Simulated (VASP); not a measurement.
Set up this calculation in VASP 6.6.1, as the native input.

```yaml
Task: relaxation of cell and atoms
Functional: PBE
Potentials_or_basis: VASP PAW PBE potentials, release 64 (Be, Bi_d)
Cutoff: 600 eV
k_mesh: 6 × 6 × 6
Occupations: gaussian, width 0.1 eV
Spin: no spin polarisation
Dipole_correction: no
Further_INCAR_settings: ALGO = Normal; EDIFF = 1e-06; IBRION = 2; EDIFFG = -0.04; NSW = 90; ISIF = 3
```

The structure of BeBi2 lies in POSCAR:

```
BeBi2
1.0
    4.7180047797      0.0000000000      0.0000000000
   -2.3590023899      4.0859119945      0.0000000000
    0.0000000000      0.0000000000      3.3184756591
Be Bi
1 2
Direct
    0.0000000000      0.0000000000      0.0000000000
    0.3333333333      0.6666666667      0.5000000000
    0.6666666667      0.3333333333      0.5000000000
```

The input as run:

INCAR

```
SYSTEM = BeBi2
PREC = Accurate
ENCUT = 600
EDIFF = 1E-6
ISMEAR = 0
SIGMA = 0.1
LREAL = .FALSE.
LASPH = .TRUE.
NELM = 100
ALGO = Normal
ISIF = 3
LWAVE = .FALSE.
LCHARG = .FALSE.
GGA = PE
IBRION = 2
NSW = 90
EDIFFG = -0.04
```

KPOINTS

```
regular mesh
0
G
  6 6 6
  0 0 0
```

Potentials or basis: VASP PAW PBE potentials, release 64 (Be, Bi_d).

Run with:

```sh
$ cat potpaw_PBE.64/Be/POTCAR potpaw_PBE.64/Bi_d/POTCAR > POTCAR
$ mpirun -np 1 vasp_std > vasp.out
```

Results of the run:

- Relaxed volume: 27.60 Å³/atom
- Relaxed cell: a = 5.517 Å, b = 5.517 Å, c = 3.141 Å, α = 90.00°, β = 90.00°, γ = 120.00°
- Space group after relaxing (to 0.1 Å): P6/mmm (No. 191)
- Energy gained by relaxing: 613.4 meV/atom
- Ionic steps: 14
- Pressure after relaxing: -0.1 GPa
- Band gap on the k mesh: zero (bands 16 and 17 overlap by 2.74 eV)

Caveat: the volume moved by over 15 % at a fixed basis, so the end points are rough; spin-orbit coupling is left out, which moves the levels of the heavy elements.

Wall time 5.8 min on 1 thread of Intel Xeon 8481C (shared host), peak memory 0.23 GiB.
